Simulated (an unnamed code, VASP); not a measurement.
One calculation of ZrF3, two programs

```
Zr F
1.0
     1.49872   -2.06386    0.00000
     1.49872    2.06386    0.00000
     0.00000    0.00000    8.23882
Zr F
1 3
Direct
  0.00000 0.00000 0.00000
  0.50000 0.50000 0.74701
  0.00000 0.00000 0.50000
  0.50000 0.50000 0.25299
```

Change from the starting cell: species swapped into the VFe3 type (Cmmm, No. 65).

Alike in both runs: task relaxation of cell and atoms; functional PBE; k mesh 8 × 8 × 2; occupations gaussian, width 0.1 eV; no spin polarisation.

|  | VASP | unnamed code |
| --- | --- | --- |
| version | VASP 6.6.1 | unnamed code |
| potentials or method | VASP PAW PBE potentials, release 64 (Zr_sv, F), cutoff 600 eV | scalar-relativistic, plane waves, PAW |
| valence electrons in the cell | 33 | 33 |

The unnamed code gave:

- gap on the k mesh at the Fermi level, each at its own relaxed structure (eV): none
- relaxed volume (Å³/atom): 10.61
- relaxed cell length with the largest relative difference (Å): 3.085

What did VASP give for the same quantities?

gap on the k mesh at the Fermi level, each at its own relaxed structure (eV): none; relaxed volume (Å³/atom): 10.18; relaxed cell length with the largest relative difference (Å): 3.015.

A gap of «none» marks a metal or a gap that the smearing closes.

The k mesh is coarse, so the values compare programs but aren't converged. Noted on VASP's run: the volume moved by over 15 %.

Run times:

- unnamed code: 72 s of wall time on 1 thread of an Intel Xeon Platinum 8259CL (Skylake/Cascade Lake), started by `dft run input.yaml --threads 1 --pin off --max-ram 2048MiB --backend cpu --events-out ev --progress --plain --runs-dir out`.

Each time is that of a single run on a shared host, so it is rough. The unnamed code's time covers its whole relaxation, of 25 steps. The unnamed code was a development build.
